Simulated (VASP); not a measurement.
# Y3AsO (Pm-3m) in VASP: single point with r2SCAN

Aim: the single point of Y3AsO with r2SCAN.

Program: VASP 6.6.1. These are calculated values, not measurements. Logs are shortened: lines on timing, memory, paths and dates and some standing lists are left out, and cuts for length are marked.

## Step 1: The cell of the first run

The structure is cubic, space group Pm-3m (No. 221). The conventional cell has a = 4.736 Å, b = 4.736 Å, c = 4.736 Å, α = 90.00°, β = 90.00°, γ = 90.00°. Within 4.4 Å of As (site symmetry m-3m) lie 12 Y at 3.35 Å and 8 O at 4.10 Å. Within 3.1 Å of Y (site symmetry 4/mmm) lie 2 O at 2.37 Å. Within 3.1 Å of O (site symmetry m-3m) lie 6 Y at 2.37 Å.

## Step 2: Single point, r2SCAN

File POSCAR:

```
Y3AsO
1.0
    4.7359020000      0.0000000000      0.0000000000
    0.0000000000      4.7359020000      0.0000000000
    0.0000000000      0.0000000000      4.7359020000
As Y O
1 3 1
Direct
    0.5000000000      0.5000000000      0.5000000000
    0.5000000000      0.0000000000      0.0000000000
    0.0000000000      0.5000000000      0.0000000000
    0.0000000000      0.0000000000      0.5000000000
    0.0000000000      0.0000000000      0.0000000000
```

File INCAR.step1:

```
SYSTEM = Y3AsO
PREC = Accurate
ENCUT = 660
ISMEAR = -1
SIGMA = 0.1
LREAL = .FALSE.
LASPH = .TRUE.
NELM = 120
NBANDS = 30
GGA = PE
ALGO = Normal
EDIFF = 1E-5
LWAVE = .TRUE.
LCHARG = .FALSE.
GGA_COMPAT = .FALSE.
```

File INCAR.step2:

```
SYSTEM = Y3AsO
PREC = Accurate
ENCUT = 660
EDIFF = 1E-6
ISMEAR = -1
SIGMA = 0.1
LREAL = .FALSE.
LASPH = .TRUE.
NELM = 120
ALGO = Normal
ISIF = 2
LWAVE = .FALSE.
LCHARG = .TRUE.
METAGGA = R2SCAN
LMIXTAU = .TRUE.
LELF = .TRUE.
LVHAR = .TRUE.
NBANDS = 30
ISTART = 1
GGA_COMPAT = .FALSE.
```

File KPOINTS:

```
regular mesh
0
G
  7 7 7
  0 0 0
```

Potentials or basis: VASP PAW PBE potentials, release 64 (As, Y_sv, O).

Launch:

```console
$ cat potpaw_PBE.64/As/POTCAR potpaw_PBE.64/Y_sv/POTCAR potpaw_PBE.64/O/POTCAR > POTCAR
$ cp INCAR.step1 INCAR
$ mpirun -np 1 vasp_std > vasp.out
$ cp INCAR.step2 INCAR
$ mpirun -np 1 vasp_std > vasp.out
```

OUTCAR:

```text
SYSTEM = Y3AsO
   PREC = Accurate
   ENCUT = 660
   EDIFF = 1E-6
   ISMEAR = -1
   LREAL = .FALSE.
   LASPH = .TRUE.
   NELM = 120
   ISIF = 2
   METAGGA = R2SCAN
   ISTART = 1

 ion  position               nearest neighbor table
   1  0.500  0.500  0.500-   2 3.35   3 3.35   4 3.35   2 3.35   3 3.35   2 3.35   4 3.35   2 3.35
                             3 3.35   4 3.35   3 3.35   4 3.35
   2  0.500  0.000  0.000-   5 2.37   5 2.37   4 3.35   1 3.35   1 3.35   4 3.35   1 3.35   3 3.35
                             1 3.35   3 3.35   4 3.35   3 3.35   4 3.35   3 3.35
   3  0.000  0.500  0.000-   5 2.37   5 2.37   4 3.35   1 3.35   1 3.35   4 3.35   2 3.35   4 3.35
                             2 3.35   4 3.35   1 3.35   2 3.35   1 3.35   2 3.35
   4  0.000  0.000  0.500-   5 2.37   5 2.37   3 3.35   1 3.35   2 3.35   3 3.35   2 3.35   1 3.35
                             3 3.35   3 3.35   1 3.35   2 3.35   2 3.35   1 3.35
   5  0.000  0.000  0.000-   2 2.37   3 2.37   4 2.37   4 2.37   3 2.37   2 2.37

  LATTYP: Found a simple cubic cell.
 ALAT       =     4.7359020000

  Lattice vectors:

 A1 = (   4.7359020000,   0.0000000000,   0.0000000000)
 A2 = (   0.0000000000,   4.7359020000,   0.0000000000)
 A3 = (   0.0000000000,   0.0000000000,   4.7359020000)

Analysis of symmetry for initial positions (statically):
=====================================================================
 Subroutine PRICEL returns:
 Original cell was already a primitive cell.

 Routine SETGRP: Setting up the symmetry group for a
 simple cubic supercell.

 Subroutine GETGRP returns: Found 48 space group operations
 (whereof 48 operations were pure point group operations)
 out of a pool of 48 trial point group operations.

The static configuration has the point symmetry O_h .

Analysis of symmetry for dynamics (positions and initial velocities):
=====================================================================
 Subroutine PRICEL returns:
 Original cell was already a primitive cell.

 Routine SETGRP: Setting up the symmetry group for a
 simple cubic supercell.

 Subroutine GETGRP returns: Found 48 space group operations
 (whereof 48 operations were pure point group operations)
 out of a pool of 48 trial point group operations.

The dynamic configuration has the point symmetry O_h .

 Subroutine INISYM returns: Found 48 space group operations
 (whereof 48 operations are pure point group operations),
 and found     1 'primitive' translations

----------------------------------------------------------------------------------------

                                     Primitive cell

  volume of cell :     106.2204

  direct lattice vectors                    reciprocal lattice vectors
     4.735902000  0.000000000  0.000000000     0.211153018  0.000000000  0.000000000
     0.000000000  4.735902000  0.000000000     0.000000000  0.211153018  0.000000000
     0.000000000  0.000000000  4.735902000     0.000000000  0.000000000  0.211153018

  length of vectors
     4.735902000  4.735902000  4.735902000     0.211153018  0.211153018  0.211153018

  position of ions in fractional coordinates (direct lattice)
     0.500000000  0.500000000  0.500000000
     0.500000000  0.000000000  0.000000000
     0.000000000  0.500000000  0.000000000
     0.000000000  0.000000000  0.500000000
     0.000000000  0.000000000  0.000000000

  ion indices of the primitive-cell ions
   primitive index   ion index
                 1           1
                 2           2
                 3           3
                 4           4
                 5           5

----------------------------------------------------------------------------------------

 KPOINTS: regular mesh

Automatic generation of k-mesh.
 Grid dimensions read from file:
 generate k-points for:    7    7    7

 Generating k-lattice:

  Cartesian coordinates                     Fractional coordinates (reciprocal lattice)
     0.030164717  0.000000000  0.000000000     0.142857143  0.000000000  0.000000000
     0.000000000  0.030164717  0.000000000     0.000000000  0.142857143  0.000000000
     0.000000000  0.000000000  0.030164717     0.000000000  0.000000000  0.142857143

  Length of vectors
     0.030164717  0.030164717  0.030164717

  Shift w.r.t. Gamma in fractional coordinates (k-lattice)
     0.000000000  0.000000000  0.000000000

 Subroutine IBZKPT returns following result:
 ===========================================

 Found     20 irreducible k-points:

 Following reciprocal coordinates:
            Coordinates               Weight
  0.000000  0.000000  0.000000      1.000000
  0.142857  0.000000  0.000000      6.000000
  0.285714  0.000000  0.000000      6.000000
  0.428571  0.000000  0.000000      6.000000
  0.142857  0.142857  0.000000     12.000000
  0.285714  0.142857  0.000000     24.000000
[... 12 lines left out ...]
  0.428571  0.428571  0.285714     24.000000
  0.428571  0.428571  0.428571      8.000000
   k-points           NKPTS =     20   k-points in BZ     NKDIM =     20   number of bands    NBANDS=     30
   number of dos      NEDOS =    301   number of ions     NIONS =      5
   total plane-waves  NPLWV =  64000
   dimension x,y,z NGX =    40 NGY =   40 NGZ =   40
   dimension x,y,z NGXF=    80 NGYF=   80 NGZF=   80
   ions per type =               1   3   1
   NGX,Y,Z   is equivalent  to a cutoff of  14.04, 14.04, 14.04 a.u.
   NGXF,Y,Z  is equivalent  to a cutoff of  28.08, 28.08, 28.08 a.u.
 SYSTEM =  Y3AsO
   PREC   = accura    normal or accurate (medium, high low for compatibility)
   ISTART =      1    job   : 0-new  1-cont  2-samecut
   ICHARG =      0    charge: 1-file 2-atom 10-const
   ISPIN  =      1    spin polarized calculation?
   LNONCOLLINEAR =      F non collinear calculations
   LSORBIT =      F    spin-orbit coupling
   LASPH  =      T    aspherical Exc in radial PAW
   ENCUT  =  660.0 eV  48.51 Ry    6.96 a.u.   9.92  9.92  9.92*2*pi/ulx,y,z
   NELM   =    120;   NELMIN=  2; NELMDL=  0     # of ELM steps
   EDIFF  = 0.1E-05   stopping-criterion for ELM
   LREAL  =      F    real-space projection
   EDIFFG = 0.1E-04   stopping-criterion for IOM
   NSW    =      0    number of steps for IOM
   IBRION =     -1    ionic relax: 0-MD 1-quasi-New 2-CG
   NFREE  =      0    steps in history (QN), initial steepest desc. (CG)
   ISIF   =      2    stress and relaxation
   ISYM   =      2    0-nonsym 1-usesym 2-fastsym
   POTIM  = 0.5000    time-step for ionic-motion
   TEBEG  =    0.0;   TEEND  =   0.0 temperature during run
   PSTRESS=    0.0 pullay stress
   NELECT =      44.0000    total number of electrons
   NUPDOWN=      -1.0000    fix difference up-down
   EMIN   =  10.00;   EMAX   =-10.00  energy-range for DOS
   EFERMI =   0.00;   METHOD = LEGACY
   ISMEAR =    -1;   SIGMA  =   0.10  broadening in eV -4-tet -1-fermi 0-gaus
   EFERMI_NEDOS =   21; number of points for ismear=-14 and -15
   IALGO  =     38    algorithm
   IMIX   =      4    mixing-type and parameters
     AMIX     =   0.40;   BMIX     =  1.00
     AMIX_MAG =   1.60;   BMIX_MAG =  1.00
  volume/ion in A,a.u.               =      21.24       143.36
  Fermi-wavevector in a.u.,A,eV,Ry     =   1.220365  2.306155 20.263025  1.489290
  Thomas-Fermi vector in A             =   2.355585
   LORBIT       =      0    0 simple, 1 ext, 2 COOP (PROOUT), +10 PAW based schemes
   METAGGA = R2SCAN    functional components
   LHFCALC =     F    Hartree Fock is set to
   AEXX    =    0.0000 exact exchange contribution
   IVDW    =     0    specifies the selected vdW correction
   LEPSILON=     F    determine dielectric tensor
   LRPA    =     F    only Hartree local field effects (RPA)
 non-spin polarized calculation
  energy-cutoff  :      660.00
  volume of cell :      106.22
 maximum number of plane-waves:      4102
 NGX is ok and might be reduce to    40

 number of electron      44.0000007 magnetization

 Free energy of the ion-electron system (eV)
  ---------------------------------------------------
  ext. energy  EPLUGINS =         0.00000000
  ---------------------------------------------------
  free energy    TOTEN  =       -89.14281650 eV

  energy without entropy =      -88.96503329  energy(sigma->0) =      -89.05392489

 E-fermi :   5.5418     XC(G=0): -10.9808

 val. band max:        5.5332883880   @ k =   0.4286   0.2857   0.2857
 cond. band min:       5.5420362793   @ k =   0.2857   0.1429   0.1429
 fundamental gap:      0.0087478913
 Fermi energy:         5.5417966966

 k-point     1 :       0.0000    0.0000    0.0000
  band No.  band energies     occupation
      1     -39.2635      2.00000
      2     -39.0929      2.00000
      3     -39.0929      2.00000
      4     -19.0342      2.00000
      5     -19.0342      2.00000
      6     -19.0342      2.00000
[... 22 lines left out ...]
     29       8.1006      0.00000
     30       8.9389      0.00000

 k-point     2 :       0.1429    0.0000    0.0000
  band No.  band energies     occupation
      1     -39.2559      2.00000
      2     -39.1001      2.00000
      3     -39.0928      2.00000
      4     -19.0627      2.00000
      5     -19.0137      2.00000
      6     -19.0137      2.00000
[... 22 lines left out ...]
     29       8.3167      0.00000
     30       9.0358      0.00000

 k-point     3 :       0.2857    0.0000    0.0000
  band No.  band energies     occupation
      1     -39.2356      2.00000
      2     -39.1198      2.00000
      3     -39.0926      2.00000
      4     -19.1399      2.00000
      5     -18.9608      2.00000
      6     -18.9608      2.00000
[... 22 lines left out ...]
     29       8.7741      0.00000
     30       9.0673      0.00000

 k-point     4 :       0.4286    0.0000    0.0000
  band No.  band energies     occupation
      1     -39.2118      2.00000
      2     -39.1433      2.00000
      3     -39.0924      2.00000
      4     -19.2144      2.00000
      5     -18.9074      2.00000
      6     -18.9074      2.00000
[... 22 lines left out ...]
     29       8.0329      0.00000
     30       8.5613      0.00000

 k-point     5 :       0.1429    0.1429    0.0000
  band No.  band energies     occupation
      1     -39.2487      2.00000
      2     -39.1032      2.00000
      3     -39.0965      2.00000
      4     -19.1650      2.00000
      5     -18.9927      2.00000
      6     -18.9337      2.00000
[... 22 lines left out ...]
     29       8.5070      0.00000
     30       9.1551      0.00000
[... 394 lines left out ...]
     29       8.1872      0.00000
     30       9.3475      0.00000

 k-point    18 :       0.4286    0.2857    0.2857
  band No.  band energies     occupation
      1     -39.1749      2.00000
      2     -39.1429      2.00000
      3     -39.1258      2.00000
      4     -20.0076      2.00000
      5     -18.8483      2.00000
      6     -18.8177      2.00000
[... 22 lines left out ...]
     29       8.6603      0.00000
     30       8.8953      0.00000

 k-point    19 :       0.4286    0.4286    0.2857
  band No.  band energies     occupation
      1     -39.1603      2.00000
      2     -39.1444      2.00000
      3     -39.1377      2.00000
      4     -20.1494      2.00000
      5     -18.8934      2.00000
      6     -18.8300      2.00000
[... 22 lines left out ...]
     29       8.9900      0.00000
     30       9.0211      0.00000

 k-point    20 :       0.4286    0.4286    0.4286
  band No.  band energies     occupation
      1     -39.1527      2.00000
      2     -39.1442      2.00000
      3     -39.1442      2.00000
      4     -20.2914      2.00000
      5     -18.8934      2.00000
      6     -18.8873      2.00000
[... 22 lines left out ...]
     29       8.8534      0.00000
     30       9.9603      0.00000

------------------------ aborting loop because EDIFF is reached ----------------------------------------

  FORCE on cell =-STRESS in cart. coord.  units (eV):
  Direction    XX          YY          ZZ          XY          YZ          ZX
  --------------------------------------------------------------------------------------
  -------------------------------------------------------------------------------------
  Total       -2.8697932     -2.8697932     -2.8697932      0.0000000      0.0000000     -0.0000000
  in kB      -43.2865588    -43.2865588    -43.2865588      0.0000000      0.0000000     -0.0000000
  external PRESSURE =     -43.2865588 kB  Pullay stress =       0.0000000 kB

 VOLUME and BASIS-vectors are now :
 -----------------------------------------------------------------------------
  energy-cutoff  :      660.00
  volume of cell :      106.22
      direct lattice vectors                 reciprocal lattice vectors
     4.735902000  0.000000000  0.000000000     0.211153018  0.000000000  0.000000000
     0.000000000  4.735902000  0.000000000     0.000000000  0.211153018  0.000000000
     0.000000000  0.000000000  4.735902000     0.000000000  0.000000000  0.211153018

 POSITION                                       TOTAL-FORCE (eV/Angst)
 -----------------------------------------------------------------------------------
      2.36795      2.36795      2.36795         0.000000      0.000000      0.000000
      2.36795      0.00000      0.00000         0.000000      0.000000      0.000000
      0.00000      2.36795      0.00000         0.000000      0.000000      0.000000
      0.00000      0.00000      2.36795         0.000000      0.000000      0.000000
      0.00000      0.00000      0.00000         0.000000      0.000000      0.000000
 -----------------------------------------------------------------------------------
    total drift:                               -0.000000      0.000000     -0.000000

  FREE ENERGIE OF THE ION-ELECTRON SYSTEM (eV)
  ---------------------------------------------------
  free  energy   TOTEN  =       -89.1428164973 eV

  energy  without entropy=      -88.9650332875  energy(sigma->0) =      -89.05392489
```

It took 4.8 min on 1 thread of Intel Xeon (Emerald Rapids), shared host; peak memory 0.32 GiB.

What came out:

```
Free energy            : -89.1428 eV
Pressure               : -4.3 GPa
Band gap on the k mesh : zero (bands 22 and 23 overlap by 1.90 eV)
```

Caveat: the cell stands under tension; the PAW data sets were made with another functional, which shifts forces and pressure a little.
